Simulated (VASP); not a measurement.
# WSe2 (Fm-3m) in VASP: single point with PBE+U

Aim: the single point of WSe2 with PBE+U.

All numbers are computed with VASP 6.6.1; they aren't measurements. Logs are shortened: lines on timing, memory, paths and dates and some standing lists are left out, and cuts for length are marked.

## 1. The cell of the first run

Symmetry: Fm-3m, No. 225, cubic system. The conventional cell has a = 6.327 Å, b = 6.327 Å, c = 6.327 Å, α = 90.00°, β = 90.00°, γ = 90.00°. Within 3.6 Å of W (site symmetry m-3m) lie 8 Se at 2.74 Å. Se (site symmetry -43m) has 4 W at 2.74 Å and 6 Se at 3.16 Å within 3.6 Å.

## 2. Single point, PBE+U, collinear spin

Contents of INCAR:

```
SYSTEM = WSe2
ALGO = Normal ; EDIFF = 1E-6
ENCUT = 500 ; GGA = PE
GGA_COMPAT = .False. ; ISIF = 2
ISMEAR = 0 ; ISPIN = 2
LASPH = .True. ; LCHARG = .False.
LDAU = .True. ; LDAUJ = 0.7 0
LDAUL = 2 -1 ; LDAUPRINT = 1
LDAUTYPE = 1 ; LDAUU = 2 0
LMAXMIX = 4 ; LORBIT = 11
LREAL = .False. ; LWAVE = .False.
MAGMOM = 1.54 -0.03 -0.03 ; NBANDS = 24
NELM = 200 ; PREC = Accurate
SIGMA = 0.05
```

Contents of KPOINTS:

```
k-points
0
Gamma
  5 5 5
  0 0 0
```

Contents of POSCAR:

```
WSe2
1.0
    0.0000000000      3.1637246900      3.1637246900
    3.1637246900      0.0000000000      3.1637246900
    3.1637246900      3.1637246900      0.0000000000
W Se
1 2
Direct
    0.0000000000      0.0000000000      0.0000000000
    0.2500000000      0.2500000000      0.2500000000
    0.7500000000      0.7500000000      0.7500000000
```

Potentials or basis: VASP PAW PBE potentials, release 64 (W_sv, Se).

Run with:

```bash
> cat potpaw_PBE.64/W_sv/POTCAR potpaw_PBE.64/Se/POTCAR > POTCAR
> mpirun -np 1 vasp_std > vasp.out
```

OUTCAR:

```text
SYSTEM = WSe2
   EDIFF = 1E-6
   ENCUT = 500
   GGA = PE
   ISIF = 2
   ISMEAR = 0
   ISPIN = 2
   LASPH = .True.
   LORBIT = 11
   LREAL = .False.
   NELM = 200
   PREC = Accurate

 ion  position               nearest neighbor table
   1  0.000  0.000  0.000-   3 2.74   3 2.74   3 2.74   2 2.74   2 2.74   2 2.74   3 2.74   2 2.74

   2  0.250  0.250  0.250-   1 2.74   1 2.74   1 2.74   1 2.74
   3  0.750  0.750  0.750-   1 2.74   1 2.74   1 2.74   1 2.74

  LATTYP: Found a face centered cubic cell.
 ALAT       =     6.3274493800

  Lattice vectors:

 A1 = (   0.0000000000,   3.1637246900,   3.1637246900)
 A2 = (   3.1637246900,   0.0000000000,   3.1637246900)
 A3 = (   3.1637246900,   3.1637246900,   0.0000000000)

Analysis of symmetry for initial positions (statically):
=====================================================================
 Subroutine PRICEL returns:
 Original cell was already a primitive cell.

 Routine SETGRP: Setting up the symmetry group for a
 face centered cubic supercell.

 Subroutine GETGRP returns: Found 48 space group operations
 (whereof 48 operations were pure point group operations)
 out of a pool of 48 trial point group operations.

The static configuration has the point symmetry O_h .

Analysis of symmetry for dynamics (positions and initial velocities):
=====================================================================
 Subroutine PRICEL returns:
 Original cell was already a primitive cell.

 Routine SETGRP: Setting up the symmetry group for a
 face centered cubic supercell.

 Subroutine GETGRP returns: Found 48 space group operations
 (whereof 48 operations were pure point group operations)
 out of a pool of 48 trial point group operations.

The dynamic configuration has the point symmetry O_h .

Analysis of structural, dynamic, and magnetic symmetry:
=====================================================================
 Subroutine PRICEL returns:
 Original cell was already a primitive cell.

 Routine SETGRP: Setting up the symmetry group for a
 face centered cubic supercell.

 Subroutine GETGRP returns: Found 48 space group operations
 (whereof 48 operations were pure point group operations)
 out of a pool of 48 trial point group operations.

The overall configuration has the point symmetry O_h .

 Subroutine INISYM returns: Found 48 space group operations
 (whereof 48 operations are pure point group operations),
 and found     1 'primitive' translations

----------------------------------------------------------------------------------------

                                     Primitive cell

  volume of cell :      63.3324

  direct lattice vectors                    reciprocal lattice vectors
     0.000000000  3.163724690  3.163724690    -0.158041565  0.158041565  0.158041565
     3.163724690  0.000000000  3.163724690     0.158041565 -0.158041565  0.158041565
     3.163724690  3.163724690  0.000000000     0.158041565  0.158041565 -0.158041565

  length of vectors
     4.474182364  4.474182364  4.474182364     0.273736020  0.273736020  0.273736020

  position of ions in fractional coordinates (direct lattice)
     0.000000000  0.000000000  0.000000000
     0.250000000  0.250000000  0.250000000
     0.750000000  0.750000000  0.750000000

  ion indices of the primitive-cell ions
   primitive index   ion index
                 1           1
                 2           2
                 3           3

----------------------------------------------------------------------------------------

 KPOINTS: k-points

Automatic generation of k-mesh.
 Grid dimensions read from file:
 generate k-points for:    5    5    5

 Generating k-lattice:

  Cartesian coordinates                     Fractional coordinates (reciprocal lattice)
    -0.031608313  0.031608313  0.031608313     0.200000000  0.000000000  0.000000000
     0.031608313 -0.031608313  0.031608313     0.000000000  0.200000000  0.000000000
     0.031608313  0.031608313 -0.031608313     0.000000000  0.000000000  0.200000000

  Length of vectors
     0.054747204  0.054747204  0.054747204

  Shift w.r.t. Gamma in fractional coordinates (k-lattice)
     0.000000000  0.000000000  0.000000000

 Subroutine IBZKPT returns following result:
 ===========================================

 Found     10 irreducible k-points:

 Following reciprocal coordinates:
            Coordinates               Weight
  0.000000  0.000000  0.000000      1.000000
  0.200000  0.000000  0.000000      8.000000
  0.400000  0.000000  0.000000      8.000000
  0.200000  0.200000  0.000000      6.000000
  0.400000  0.200000  0.000000     24.000000
 -0.400000  0.200000  0.000000     24.000000
 -0.200000  0.200000  0.000000     12.000000
  0.400000  0.400000  0.000000      6.000000
 -0.400000  0.400000  0.000000     12.000000
 -0.400000  0.400000  0.200000     24.000000
   k-points           NKPTS =     10   k-points in BZ     NKDIM =     10   number of bands    NBANDS=     24
   number of dos      NEDOS =    301   number of ions     NIONS =      3
   total plane-waves  NPLWV =  46656
   dimension x,y,z NGX =    36 NGY =   36 NGZ =   36
   dimension x,y,z NGXF=    72 NGYF=   72 NGZF=   72
   ions per type =               1   2
   NGX,Y,Z   is equivalent  to a cutoff of  13.38, 13.38, 13.38 a.u.
   NGXF,Y,Z  is equivalent  to a cutoff of  26.75, 26.75, 26.75 a.u.
 SYSTEM =  WSe2
   PREC   = accura    normal or accurate (medium, high low for compatibility)
   ISTART =      0    job   : 0-new  1-cont  2-samecut
   ICHARG =      2    charge: 1-file 2-atom 10-const
   ISPIN  =      2    spin polarized calculation?
   LNONCOLLINEAR =      F non collinear calculations
   LSORBIT =      F    spin-orbit coupling
   LASPH  =      T    aspherical Exc in radial PAW
   ENCUT  =  500.0 eV  36.75 Ry    6.06 a.u.   8.16  8.16  8.16*2*pi/ulx,y,z
   NELM   =    200;   NELMIN=  2; NELMDL= -5     # of ELM steps
   EDIFF  = 0.1E-05   stopping-criterion for ELM
   LREAL  =      F    real-space projection
   EDIFFG = 0.1E-04   stopping-criterion for IOM
   NSW    =      0    number of steps for IOM
   IBRION =     -1    ionic relax: 0-MD 1-quasi-New 2-CG
   NFREE  =      0    steps in history (QN), initial steepest desc. (CG)
   ISIF   =      2    stress and relaxation
   ISYM   =      2    0-nonsym 1-usesym 2-fastsym
   POTIM  = 0.5000    time-step for ionic-motion
   TEBEG  =    0.0;   TEEND  =   0.0 temperature during run
   PSTRESS=    0.0 pullay stress
   NELECT =      26.0000    total number of electrons
   NUPDOWN=      -1.0000    fix difference up-down
   EMIN   =  10.00;   EMAX   =-10.00  energy-range for DOS
   EFERMI =   0.00;   METHOD = LEGACY
   ISMEAR =     0;   SIGMA  =   0.05  broadening in eV -4-tet -1-fermi 0-gaus
   EFERMI_NEDOS =   21; number of points for ismear=-14 and -15
   IALGO  =     38    algorithm
   IMIX   =      4    mixing-type and parameters
     AMIX     =   0.40;   BMIX     =  1.00
     AMIX_MAG =   1.60;   BMIX_MAG =  1.00
  volume/ion in A,a.u.               =      21.11       142.46
  Fermi-wavevector in a.u.,A,eV,Ry     =   1.216720  2.299267 20.142163  1.480407
  Thomas-Fermi vector in A             =   2.352064
   LORBIT       =     11    0 simple, 1 ext, 2 COOP (PROOUT), +10 PAW based schemes
 LDA+U is selected, type is set to LDAUTYPE =  1
   angular momentum for each species LDAUL =     2   -1
   U (eV)           for each species LDAUU =   2.0  0.0
   J (eV)           for each species LDAUJ =   0.7  0.0
   GGA     = PE    functional components
   LHFCALC =     F    Hartree Fock is set to
   AEXX    =    0.0000 exact exchange contribution
   IVDW    =     0    specifies the selected vdW correction
   LEPSILON=     F    determine dielectric tensor
   LRPA    =     F    only Hartree local field effects (RPA)
 spin polarized calculation
 Gauss-broadening in eV      SIGMA  =   0.05
  energy-cutoff  :      500.00
  volume of cell :       63.33
 maximum number of plane-waves:      1639
 NGX is ok and might be reduce to    36

atom =   1  type =  1  l = 2

 onsite density matrix

spin component  1

  0.3161 -0.0000 -0.0000 -0.0000  0.0000
 -0.0000  0.3161 -0.0000 -0.0000  0.0000
 -0.0000 -0.0000  0.6997 -0.0000 -0.0000
 -0.0000 -0.0000 -0.0000  0.3161 -0.0000
  0.0000  0.0000 -0.0000 -0.0000  0.6997

spin component  2

  0.2521 -0.0000 -0.0000 -0.0000  0.0000
 -0.0000  0.2521 -0.0000 -0.0000  0.0000
 -0.0000 -0.0000  0.0765  0.0000 -0.0000
 -0.0000 -0.0000  0.0000  0.2521  0.0000
  0.0000  0.0000 -0.0000  0.0000  0.0765

 occupancies and eigenvectors

  o =  0.0765  v =  0.0000  0.0000  0.0000  0.0000  0.0000  0.0000 -0.0000  0.4292 -0.0000  0.9032      0.0000  0.0000  0.0000  0.0000  0.0000  0.0000  0.0000  0.0000  0.0000  0.0000
  o =  0.0765  v =  0.0000  0.0000  0.0000  0.0000  0.0000  0.0000 -0.0000  0.9032 -0.0000 -0.4292      0.0000  0.0000  0.0000  0.0000  0.0000  0.0000  0.0000  0.0000  0.0000  0.0000
  o =  0.2521  v =  0.0000  0.0000  0.0000  0.0000  0.0000  0.0000  0.9993  0.0000  0.0373  0.0000      0.0000  0.0000  0.0000  0.0000  0.0000  0.0000  0.0000  0.0000  0.0000  0.0000
  o =  0.2521  v =  0.0000  0.0000  0.0000  0.0000  0.0000  1.0000  0.0000  0.0000  0.0000  0.0000      0.0000  0.0000  0.0000  0.0000  0.0000  0.0000  0.0000  0.0000  0.0000  0.0000
  o =  0.2521  v =  0.0000  0.0000  0.0000  0.0000  0.0000  0.0000  0.0373 -0.0000 -0.9993 -0.0000      0.0000  0.0000  0.0000  0.0000  0.0000  0.0000  0.0000  0.0000  0.0000  0.0000
  o =  0.3161  v =  1.0000  0.0000  0.0000  0.0000  0.0000  0.0000  0.0000  0.0000  0.0000  0.0000      0.0000  0.0000  0.0000  0.0000  0.0000  0.0000  0.0000  0.0000  0.0000  0.0000
  o =  0.3161  v =  0.0000 -0.9994 -0.0000 -0.0350  0.0000  0.0000  0.0000  0.0000  0.0000  0.0000      0.0000  0.0000  0.0000  0.0000  0.0000  0.0000  0.0000  0.0000  0.0000  0.0000
  o =  0.3161  v =  0.0000 -0.0350  0.0000  0.9994 -0.0000  0.0000  0.0000  0.0000  0.0000  0.0000      0.0000  0.0000  0.0000  0.0000  0.0000  0.0000  0.0000  0.0000  0.0000  0.0000
  o =  0.6997  v =  0.0000  0.0000 -0.9914 -0.0000 -0.1310  0.0000  0.0000  0.0000  0.0000  0.0000      0.0000  0.0000  0.0000  0.0000  0.0000  0.0000  0.0000  0.0000  0.0000  0.0000
  o =  0.6997  v =  0.0000 -0.0000  0.1310 -0.0000 -0.9914  0.0000  0.0000  0.0000  0.0000  0.0000      0.0000  0.0000  0.0000  0.0000  0.0000  0.0000  0.0000  0.0000  0.0000  0.0000

 number of electron      26.0000000 magnetization       1.8084052

 Free energy of the ion-electron system (eV)
  ---------------------------------------------------
  ext. energy  EPLUGINS =         0.00000000
  ---------------------------------------------------
  free energy    TOTEN  =       -18.31191831 eV

  energy without entropy =      -18.31059380  energy(sigma->0) =      -18.31125606

 E-fermi :   6.6483     XC(G=0): -10.6137

 val. band max:        6.5730772651   @ k =   0.0000   0.0000   0.0000
 cond. band min:       6.6634342277   @ k =  -0.2000   0.2000   0.0000
 fundamental gap:      0.0903569626
 Fermi energy:         6.6482588620

 spin component 1

 k-point     1 :       0.0000    0.0000    0.0000
  band No.  band energies     occupation
      1     -68.7633      1.00000
      2     -33.0297      1.00000
      3     -33.0297      1.00000
      4     -33.0296      1.00000
      5      -9.0430      1.00000
      6      -5.2318      1.00000
[... 259 lines left out ...]
     23      16.7769      0.00000
     24      17.5816      0.00000
 Fermi energy:         6.6482588620

 spin component 2

 k-point     1 :       0.0000    0.0000    0.0000
  band No.  band energies     occupation
      1     -68.0787      1.00000
      2     -32.1036      1.00000
      3     -32.1036      1.00000
      4     -32.1036      1.00000
      5      -8.9902      1.00000
      6      -5.2904      1.00000
[... 259 lines left out ...]
     23      17.1811      0.00000
     24      17.7498      0.00000

------------------------ aborting loop because EDIFF is reached ----------------------------------------

  FORCE on cell =-STRESS in cart. coord.  units (eV):
  Direction    XX          YY          ZZ          XY          YZ          ZX
  --------------------------------------------------------------------------------------
  -------------------------------------------------------------------------------------
  Total       -0.7237399     -0.7237399     -0.7237399     -0.0000000     -0.0000000      0.0000000
  in kB      -18.3091026    -18.3091026    -18.3091026     -0.0000000     -0.0000000      0.0000000
  external PRESSURE =     -18.3091026 kB  Pullay stress =       0.0000000 kB

 VOLUME and BASIS-vectors are now :
 -----------------------------------------------------------------------------
  energy-cutoff  :      500.00
  volume of cell :       63.33
      direct lattice vectors                 reciprocal lattice vectors
     0.000000000  3.163724690  3.163724690    -0.158041565  0.158041565  0.158041565
     3.163724690  0.000000000  3.163724690     0.158041565 -0.158041565  0.158041565
     3.163724690  3.163724690  0.000000000     0.158041565  0.158041565 -0.158041565

 POSITION                                       TOTAL-FORCE (eV/Angst)
 -----------------------------------------------------------------------------------
      0.00000      0.00000      0.00000        -0.000000      0.000000     -0.000000
      1.58186      1.58186      1.58186         0.000000      0.000000      0.000000
      4.74559      4.74559      4.74559        -0.000000     -0.000000     -0.000000
 -----------------------------------------------------------------------------------
    total drift:                               -0.000000      0.000000      0.000000

  FREE ENERGIE OF THE ION-ELECTRON SYSTEM (eV)
  ---------------------------------------------------
  free  energy   TOTEN  =       -18.3119183137 eV

  energy  without entropy=      -18.3105937977  energy(sigma->0) =      -18.31125606

 total charge

# of ion       s       p       d       tot
------------------------------------------
    1        2.303   6.188   3.214  11.704
    2        1.473   2.302   0.061   3.836
    3        1.473   2.302   0.061   3.836
--------------------------------------------------
tot          5.249  10.792   3.336  19.376

 magnetization (x)

# of ion       s       p       d       tot
------------------------------------------
    1        0.033   0.035   1.424   1.492
    2       -0.002  -0.047   0.011  -0.038
    3       -0.002  -0.047   0.011  -0.038
--------------------------------------------------
tot          0.029  -0.058   1.446   1.417
```

It took 29 s on 1 thread of Intel Xeon 8481C, shared host; peak memory 0.24 GiB.

What came out:

* Free energy: -18.3119 eV
* Pressure: -1.8 GPa
* Net moment: 1.81 μB per cell
* Site moments: W +1.49; Se -0.04 μB
* Valence electrons inside the program's atomic spheres: W 11.70; Se 3.84

Eigenvalues of the final occupation matrices:
| site | spin | trace | eigenvalues |
| --- | --- | --- | --- |
| site 1 d | 1 | 2.35 | 0.32 0.32 0.32 0.70 0.70 |
| site 1 d | 2 | 0.91 | 0.08 0.08 0.25 0.25 0.25 |

Caveat: spin-orbit coupling is left out, which moves the levels of the heavy elements.
